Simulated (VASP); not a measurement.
A run of VASP 6.6.1 is set up as follows.

INCAR

```
PREC = Accurate
ENCUT = 520
EDIFF = 1E-6
ISMEAR = 0
SIGMA = 0.04
LREAL = F
LASPH = T
NELM = 120
ALGO = Normal
ISIF = 2
LWAVE = F
LCHARG = T
LDIPOL = T
IDIPOL = 3
DIPOL = 0.5 0.5 0.612
GGA = PE
IVDW = 12
LELF = T
LVHAR = T
LVACPOTAV = T
NBANDS = 28
GGA_COMPAT = F
NELMDL = -8
```

KPOINTS

```
regular mesh
0
Gamma
  12 12 1
```

POSCAR

```
Zr2CO2
1.0
    3.3300418973      0.0000000000      0.0000000000
   -1.6650209486      2.8839008787      0.0000000000
    0.0000000000      0.0000000000     25.6600000000
O Zr C
2 2 1
Direct
    0.0000000000      0.0000000000      0.5232120435
    0.3333333333      0.6666666667      0.7013174124
    0.3333333333      0.6666666667      0.5576539778
    0.0000000000      0.0000000000      0.6660694431
    0.6666666667      0.3333333333      0.6120037272
```

Potentials or basis: VASP PAW PBE potentials, release 64 (O, Zr_sv, C).

The run is started by

```sh
$ cat potpaw_PBE.64/O/POTCAR potpaw_PBE.64/Zr_sv/POTCAR potpaw_PBE.64/C/POTCAR > POTCAR
$ mpirun -np 1 vasp_std > vasp.out
```

(1) Estimate the band gap on the k mesh.

(2) Predict the dispersion energy per atom.

## Answers

(1) 1.04 eV (least direct gap 1.78 eV).

(2) -0.206 eV.

Run time: the PBE+D3(BJ) single point behind this (5 atoms in its input) took 5.6 min of wall time on one MPI rank of Intel Xeon 8481C. The host was shared, so the time is rough.
